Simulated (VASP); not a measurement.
# Li8Nb8CuO24 (a cell with a defect) in VASP: notebook

Li8Nb8CuO24 (a cell with a defect) is run at these levels: PBE; tasks: single point.

All numbers are computed with VASP 6.6.1; they aren't measurements. Logs are shortened: lines on timing, memory, paths and dates and some standing lists are left out, and cuts for length are marked.

### Step 1. The cell of the first run

The cell holds a defect, 41 atoms: a = 5.550 Å, b = 11.101 Å, c = 11.101 Å, α = 55.75°, β = 55.75°, γ = 55.75°.

### Step 2. Single point, PBE, collinear spin

The input, INCAR:

```
SYSTEM = Li8Nb8CuO24
  ALGO = Normal
  EDIFF = 1E-6
  ENCUT = 650
  GGA = PE
  GGA_COMPAT = .FALSE.
  ISIF = 2
  ISMEAR = -1
  ISPIN = 2
  ISYM = -1
  LASPH = .TRUE.
  LCHARG = .FALSE.
  LMAXMIX = 4
  LORBIT = 11
  LREAL = Auto
  LWAVE = .FALSE.
  MAGMOM = 0 0 0 0 0 0 0 0 0.05 0.04 0.08 0.04 0.07 0.05 0.04 0.13 0 0 0 0 0 0 0 0 0 0 -0.01 0 0 0 0.01 0 0 0 -0.01 0 -0.01 0 0 -0.01 0
  NBANDS = 172
  NELM = 200
  NUPDOWN = 1.0
  PREC = Accurate
  SIGMA = 0.01
```

The input, KPOINTS:

```
explicit points
1
Reciprocal
  0.25000000   0.25000000   0.25000000 1
```

The input, POSCAR:

```
Li8Nb8CuO24
1.0
    2.5949501400      1.4981951600      4.6722232500
   -5.1899002700      2.9963903200      9.3444465000
    0.0000000000     -5.9927806400      9.3444465000
Li Nb O Cu
8 8 24 1
Direct
    0.5750671364      0.4314047341      0.3117153592
    0.2370152109      0.1061433989      0.1098965796
    0.7232024140      0.3585473918      0.8617128843
    0.2354503505      0.1180086106      0.6166962644
    0.7282510852      0.8607707322      0.3597792862
    0.2216955005      0.6050032961      0.1105662272
    0.7249270556      0.8590605469      0.8653206624
    0.2214052736      0.6141202104      0.6061969195
    0.9815641851      0.5119125574      0.5076036861
    0.5505484203      0.2387426802      0.2457946191
    1.0154595603      0.5084190044      0.9951739835
    0.4829301147      0.2526889729      0.7651316856
    1.0090798485      0.9989230283      0.5076950117
    0.4991908925      0.7581628300      0.2523716843
    1.0094560962      1.0000554863      0.9988361289
    0.5057873179      0.7531350639      0.7544829351
    0.2836918825      0.3294649610      0.4397864003
    0.6587710677      0.4430108393      0.1254839883
    0.9008248521      0.1346163779      0.3159524366
    0.4061338998      0.0676728265      0.3851576061
    0.7937073691      0.1931983268      0.0627930769
    0.1653462310      0.3958105394      0.1832799927
    0.2912478887      0.3187351709      0.9437318830
    0.6372297561      0.4463911297      0.6397510316
    0.8984421246      0.1384769417      0.8201592725
    0.3978851071      0.0650738929      0.8914656894
    0.7820575337      0.1834164930      0.5866043540
    0.1402702340      0.3858359813      0.6983745337
    0.2850920451      0.8237477446      0.4416154118
    0.6482555615      0.9448751623      0.1360892687
    0.8922271789      0.6411718665      0.3197104533
    0.3765289479      0.5782026031      0.3950092073
    0.7767033250      0.6905014000      0.0748784079
    0.1441951107      0.8910339086      0.1933861533
    0.2858491598      0.8181980570      0.9438409155
    0.6448526838      0.9473310288      0.6347964197
    0.8989202813      0.6429692549      0.8154998756
    0.3996798236      0.5703898072      0.8854023187
    0.7816135164      0.6946305162      0.5713462494
    0.1476959079      0.8833690973      0.6941812418
    0.9436878251      0.3259534415      0.3995135835
```

Potentials or basis: VASP PAW PBE potentials, release 64 (Li_sv, Nb_sv, O, Cu).

The run is started by

```console
> cat potpaw_PBE.64/Li_sv/POTCAR potpaw_PBE.64/Nb_sv/POTCAR potpaw_PBE.64/O/POTCAR potpaw_PBE.64/Cu/POTCAR > POTCAR
> mpirun -np 1 vasp_std > vasp.out
```

OUTCAR:

```text
SYSTEM = Li8Nb8CuO24
   EDIFF = 1E-6
   ENCUT = 650
   GGA = PE
   ISIF = 2
   ISMEAR = -1
   ISPIN = 2
   ISYM = -1
   LASPH = .TRUE.
   LORBIT = 11
   LREAL = Auto
   NELM = 200
   NUPDOWN = 1.0
   PREC = Accurate

 ion  position               nearest neighbor table
   1  0.575  0.431  0.312-  18 1.79  32 1.80  17 1.89  41 2.18   9 2.68  10 2.71
   2  0.237  0.106  0.110-  30 2.02  19 2.04  23 2.08  34 2.28
   3  0.723  0.359  0.862-  21 2.02  28 2.05  38 2.06  23 2.25  25 2.28
   4  0.235  0.118  0.617-  25 2.00  36 2.01  17 2.09
   5  0.728  0.861  0.360-  20 2.02  34 2.06  39 2.07
   6  0.222  0.605  0.111-  31 2.08  18 2.09  35 2.10  22 2.14  33 2.28
   7  0.725  0.859  0.865-  26 2.02  33 2.06  40 2.08
   8  0.221  0.614  0.606-  37 2.05  24 2.07  29 2.07  32 2.19  39 2.26
   9  0.982  0.512  0.508-  24 1.88  31 1.91  17 1.99  39 2.01  28 2.14  32 2.15   1 2.68
  10  0.551  0.239  0.246-  21 1.87  20 1.91  19 1.97  22 2.05  18 2.12  17 2.24  41 2.63   1 2.71

  11  0.015  0.508  0.995-  37 1.91  18 1.94  23 1.96  38 2.07  33 2.07  22 2.11
  12  0.483  0.253  0.765-  28 1.88  26 1.90  27 1.96  23 2.00  24 2.16  25 2.17
  13  0.009  0.999  0.508-  36 1.89  29 1.91  19 1.99  40 2.05  27 2.10  20 2.15
  14  0.499  0.758  0.252-  34 1.89  32 1.93  33 1.94  29 2.07  30 2.09  31 2.13
  15  0.009  0.000  0.999-  25 1.89  30 1.90  35 1.91  21 2.10  26 2.12  34 2.13
  16  0.506  0.753  0.754-  38 1.91  40 1.91  39 1.94  35 2.06  37 2.11  36 2.12
  17  0.284  0.329  0.440-   1 1.89   9 1.99   4 2.09  41 2.19  10 2.24
  18  0.659  0.443  0.125-   1 1.79  11 1.94   6 2.09  10 2.12
  19  0.901  0.135  0.316-  10 1.97  13 1.99   2 2.04
  20  0.406  0.068  0.385-  10 1.91   5 2.02  13 2.15
  21  0.794  0.193  0.063-  10 1.87   3 2.02  15 2.10
  22  0.165  0.396  0.183-  41 1.88  10 2.05  11 2.11   6 2.14
  23  0.291  0.319  0.944-  11 1.96  12 2.00   2 2.08   3 2.25
  24  0.637  0.446  0.640-   9 1.88   8 2.07  12 2.16
  25  0.898  0.138  0.820-  15 1.89   4 2.00  12 2.17   3 2.28
  26  0.398  0.065  0.891-  12 1.90   7 2.02  15 2.12
  27  0.782  0.183  0.587-  41 1.85  12 1.96  13 2.10
  28  0.140  0.386  0.698-  12 1.88   3 2.05   9 2.14
  29  0.285  0.824  0.442-  13 1.91   8 2.07  14 2.07
  30  0.648  0.945  0.136-  15 1.90   2 2.02  14 2.09
  31  0.892  0.641  0.320-   9 1.91   6 2.08  14 2.13
  32  0.377  0.578  0.395-   1 1.80  14 1.93   9 2.15   8 2.19
  33  0.777  0.691  0.075-  14 1.94   7 2.06  11 2.07   6 2.28
  34  0.144  0.891  0.193-  14 1.89   5 2.06  15 2.13   2 2.28
  35  0.286  0.818  0.944-  15 1.91  16 2.06   6 2.10
  36  0.645  0.947  0.635-  13 1.89   4 2.01  16 2.12
  37  0.899  0.643  0.815-  11 1.91   8 2.05  16 2.11
  38  0.400  0.570  0.885-  16 1.91   3 2.06  11 2.07
  39  0.782  0.695  0.571-  16 1.94   9 2.01   5 2.07   8 2.26
  40  0.148  0.883  0.694-  16 1.91  13 2.05   7 2.08
  41  0.944  0.326  0.400-  27 1.85  22 1.88   1 2.18  17 2.19  10 2.63

IMPORTANT INFORMATION: All symmetrisations will be switched off!
NOSYMM: (Re-)initialisation of all symmetry stuff for point group C_1.

----------------------------------------------------------------------------------------

                                     Primitive cell

  volume of cell :     435.9455

  direct lattice vectors                    reciprocal lattice vectors
     2.594950140  1.498195160  4.672223250     0.192681930  0.111244964  0.071343623
    -5.189900270  2.996390320  9.344446500    -0.096340965  0.055622482  0.035671811
     0.000000000 -5.992780640  9.344446500     0.000000000 -0.111244964  0.035671811

  length of vectors
     5.550497731 11.100995458 11.100995459     0.233648626  0.116824313  0.116824313

  position of ions in fractional coordinates (direct lattice)
     0.575067136  0.431404734  0.311715359
     0.237015211  0.106143399  0.109896580
     0.723202414  0.358547392  0.861712884
     0.235450351  0.118008611  0.616696264
     0.728251085  0.860770732  0.359779286
     0.221695500  0.605003296  0.110566227
[... 33 lines left out ...]
     0.147695908  0.883369097  0.694181242
     0.943687825  0.325953441  0.399513584

  ion indices of the primitive-cell ions
   primitive index   ion index
                 1           1
                 2           2
                 3           3
                 4           4
                 5           5
                 6           6
[... 33 lines left out ...]
                40          40
                41          41

----------------------------------------------------------------------------------------

 KPOINTS: explicit points

Read explicit list of k-points.

 Found      1 k-points:

 Following reciprocal coordinates:
            Coordinates               Weight
  0.250000  0.250000  0.250000      1.000000
   k-points           NKPTS =      1   k-points in BZ     NKDIM =      1   number of bands    NBANDS=    172
   number of dos      NEDOS =    301   number of ions     NIONS =     41
   total plane-waves  NPLWV = 442368
   dimension x,y,z NGX =    48 NGY =   96 NGZ =   96
   dimension x,y,z NGXF=    96 NGYF=  192 NGZF=  192
   ions per type =               8   8  24   1
   NGX,Y,Z   is equivalent  to a cutoff of  14.38, 14.38, 14.38 a.u.
   NGXF,Y,Z  is equivalent  to a cutoff of  28.75, 28.75, 28.75 a.u.
 SYSTEM =  Li8Nb8CuO24
   PREC   = accura    normal or accurate (medium, high low for compatibility)
   ISTART =      0    job   : 0-new  1-cont  2-samecut
   ICHARG =      2    charge: 1-file 2-atom 10-const
   ISPIN  =      2    spin polarized calculation?
   LNONCOLLINEAR =      F non collinear calculations
   LSORBIT =      F    spin-orbit coupling
   LASPH  =      T    aspherical Exc in radial PAW
   ENCUT  =  650.0 eV  47.77 Ry    6.91 a.u.  11.54 23.08 23.08*2*pi/ulx,y,z
   NELM   =    200;   NELMIN=  2; NELMDL= -5     # of ELM steps
   EDIFF  = 0.1E-05   stopping-criterion for ELM
   LREAL  =      T    real-space projection
   EDIFFG = 0.1E-04   stopping-criterion for IOM
   NSW    =      0    number of steps for IOM
   IBRION =     -1    ionic relax: 0-MD 1-quasi-New 2-CG
   NFREE  =      0    steps in history (QN), initial steepest desc. (CG)
   ISIF   =      2    stress and relaxation
   ISYM   =     -1    0-nonsym 1-usesym 2-fastsym
   POTIM  = 0.5000    time-step for ionic-motion
   TEBEG  =    0.0;   TEEND  =   0.0 temperature during run
   PSTRESS=    0.0 pullay stress
   NELECT =     283.0000    total number of electrons
   NUPDOWN=       1.0000    fix difference up-down
   EMIN   =  10.00;   EMAX   =-10.00  energy-range for DOS
   EFERMI =   0.00;   METHOD = LEGACY
   ISMEAR =    -1;   SIGMA  =   0.01  broadening in eV -4-tet -1-fermi 0-gaus
   EFERMI_NEDOS =   21; number of points for ismear=-14 and -15
   IALGO  =     38    algorithm
   IMIX   =      4    mixing-type and parameters
     AMIX     =   0.40;   BMIX     =  1.00
     AMIX_MAG =   1.60;   BMIX_MAG =  1.00
  volume/ion in A,a.u.               =      10.63        71.75
  Fermi-wavevector in a.u.,A,eV,Ry     =   1.417510  2.678706 27.338670  2.009336
  Thomas-Fermi vector in A             =   2.538733
   LORBIT       =     11    0 simple, 1 ext, 2 COOP (PROOUT), +10 PAW based schemes
   GGA     = PE    functional components
   LHFCALC =     F    Hartree Fock is set to
   AEXX    =    0.0000 exact exchange contribution
   IVDW    =     0    specifies the selected vdW correction
   LEPSILON=     F    determine dielectric tensor
   LRPA    =     F    only Hartree local field effects (RPA)
 spin polarized calculation
  energy-cutoff  :      650.00
  volume of cell :      435.95
 maximum number of plane-waves:     16398
 NGX is ok and might be reduce to    48
   NGX = 23   NGY = 47   NGZ = 47

 number of electron     283.0000003 magnetization       1.0000031

 Free energy of the ion-electron system (eV)
  ---------------------------------------------------
  ext. energy  EPLUGINS =         0.00000000
  ---------------------------------------------------
  free energy    TOTEN  =      -320.37914163 eV

  energy without entropy =     -320.37914095  energy(sigma->0) =     -320.37914129

 E-fermi :   5.6472     XC(G=0): -10.8615

 val. band max:        6.9199054999   @ k =   0.2500   0.2500   0.2500
 cond. band min:       7.1554609852   @ k =   0.2500   0.2500   0.2500
 fundamental gap:      0.2355554852
 Fermi energy:         7.0491281175

 spin component 1

 k-point     1 :       0.2500    0.2500    0.2500
  band No.  band energies     occupation
      1     -50.5628      1.00000
      2     -50.5388      1.00000
      3     -50.5320      1.00000
      4     -50.5041      1.00000
      5     -50.4948      1.00000
      6     -50.4892      1.00000
[... 145 lines left out ...]
    152       7.9927      0.00000
    153       8.0798      0.00000
 Fermi energy:         5.6472416533

 spin component 2

 k-point     1 :       0.2500    0.2500    0.2500
  band No.  band energies     occupation
      1     -50.4855      1.00000
      2     -50.4815      1.00000
      3     -50.4563      1.00000
      4     -50.4424      1.00000
      5     -50.4196      1.00000
      6     -50.4113      1.00000
[... 145 lines left out ...]
    152       8.1166      0.00000
    153       8.1954      0.00000
 [bands above 153 left out]

------------------------ aborting loop because EDIFF is reached ----------------------------------------

  FORCE on cell =-STRESS in cart. coord.  units (eV):
  Direction    XX          YY          ZZ          XY          YZ          ZX
  --------------------------------------------------------------------------------------
  -------------------------------------------------------------------------------------
  Total        7.3513919      8.6801139      7.8746293      2.1978332     -0.6130750     -0.9380366
  in kB       27.0176717     31.9009615     28.9406625      8.0774277     -2.2531597     -3.4474511
  external PRESSURE =      29.2864319 kB  Pullay stress =       0.0000000 kB

 VOLUME and BASIS-vectors are now :
 -----------------------------------------------------------------------------
  energy-cutoff  :      650.00
  volume of cell :      435.95
      direct lattice vectors                 reciprocal lattice vectors
     2.594950140  1.498195160  4.672223250     0.192681930  0.111244964  0.071343623
    -5.189900270  2.996390320  9.344446500    -0.096340965  0.055622482  0.035671811
     0.000000000 -5.992780640  9.344446500     0.000000000 -0.111244964  0.035671811

 POSITION                                       TOTAL-FORCE (eV/Angst)
 -----------------------------------------------------------------------------------
     -0.74668      0.28618      9.63089         0.000077     -0.014070     -0.056052
      0.06417      0.01456      3.12616         0.000255     -0.001287      0.025620
      0.01585     -3.00621     14.78162        -0.015297     -0.005374     -0.003199
     -0.00147     -2.98938      7.96549         0.024322     -0.011408      0.012415
     -2.57754      1.51419     14.80792         0.008879      0.001744     -0.013318
     -2.56462      1.48237      7.72241         0.009148      0.010155     -0.020556
[... 33 lines left out ...]
     -4.20133     -1.29188     15.43140         0.015332      0.042910      0.007191
      0.75716     -0.00368     11.18821        -0.162855     -0.052335      0.300233
 -----------------------------------------------------------------------------------
    total drift:                               -0.004912     -0.001761      0.008383

  FREE ENERGIE OF THE ION-ELECTRON SYSTEM (eV)
  ---------------------------------------------------
  free  energy   TOTEN  =      -320.3791416325 eV

  energy  without entropy=     -320.3791409522  energy(sigma->0) =     -320.37914129

 total charge

# of ion       s       p       d       tot
------------------------------------------
    1        2.046   0.104   0.000   2.149
    2        2.015   0.048   0.000   2.063
    3        2.015   0.048   0.000   2.062
    4        2.014   0.045   0.000   2.060
    5        2.014   0.046   0.000   2.061
    6        2.014   0.046   0.000   2.060
[... 33 lines left out ...]
   40        1.566   3.502   0.000   5.068
   41        0.399   0.362   9.319  10.080
--------------------------------------------------
tot         71.751 133.955  25.982 231.688

 magnetization (x)

# of ion       s       p       d       tot
------------------------------------------
    1       -0.000   0.001   0.000   0.001
    2       -0.000   0.000   0.000   0.000
    3       -0.000   0.000   0.000   0.000
    4        0.000   0.000   0.000   0.000
    5       -0.000   0.000   0.000   0.000
    6       -0.000   0.000   0.000   0.000
[... 33 lines left out ...]
   40       -0.000  -0.006   0.000  -0.006
   41       -0.000   0.001   0.001   0.002
--------------------------------------------------
tot          0.004  -0.043   0.849   0.810
```

It took 10 min on 1 thread of Intel Xeon Platinum 8488C (Sapphire Rapids), shared host; peak memory 1.3 GiB.

Results:

```yaml
Free_energy: -320.3791 eV
Pressure: 2.9 GPa
Largest_force: 0.346 eV/Å
Net_moment: 1.00 μB per cell
Site_moments: Li +0.00; Nb +0.09, +0.07, +0.15, +0.08, +0.14, +0.11, +0.06 (each value once); O -0.00, +0.00, -0.01, +0.01 (each value once); Cu +0.00 μB
Valence_electrons_inside_the_program's_atomic_spheres: Li 2.15, 2.06 (each value once); Nb 10.44, 10.45, 10.40, 10.39, 10.41 (each value once); O 5.05, 5.09, 5.06, 5.08, 5.07 (each value once); Cu 10.08
```

Forces in eV/Å, atoms in the order of the input:
```
Li   0.000 -0.014 -0.056
Li   0.000 -0.001  0.026
Li  -0.015 -0.005 -0.003
Li   0.024 -0.011  0.012
Li   0.009  0.002 -0.013
Li   0.009  0.010 -0.021
Li   0.013  0.028 -0.012
Li  -0.008  0.010  0.011
Nb   0.006 -0.004  0.027
Nb  -0.001  0.044 -0.053
Nb  -0.031  0.014  0.020
Nb  -0.032 -0.013  0.020
Nb  -0.042  0.054 -0.004
Nb   0.013 -0.011  0.004
Nb   0.025  0.010  0.020
Nb  -0.028  0.003 -0.002
O   -0.006 -0.037  0.002
O    0.022  0.028 -0.055
O   -0.019 -0.006  0.017
O   -0.009  0.017 -0.024
O    0.009 -0.007 -0.015
O    0.045  0.052 -0.045
O    0.004  0.009  0.003
O    0.021  0.005 -0.003
O    0.006 -0.018 -0.004
O   -0.005 -0.015 -0.017
O   -0.004 -0.125 -0.026
O    0.014 -0.011 -0.007
O   -0.004  0.016 -0.013
O    0.026  0.000 -0.022
O    0.013 -0.010 -0.009
O    0.001  0.007  0.006
O    0.024 -0.014 -0.025
O    0.016  0.000 -0.012
O    0.003  0.009 -0.009
O    0.039  0.016 -0.004
O    0.007 -0.017 -0.002
O   -0.024  0.006 -0.018
O    0.023 -0.009 -0.003
O    0.015  0.043  0.007
Cu  -0.163 -0.052  0.300
```

Caveat: the total moment is fixed, so each spin has its own Fermi level and the state may be an excited one.

(Continued in part 2 of 2.)
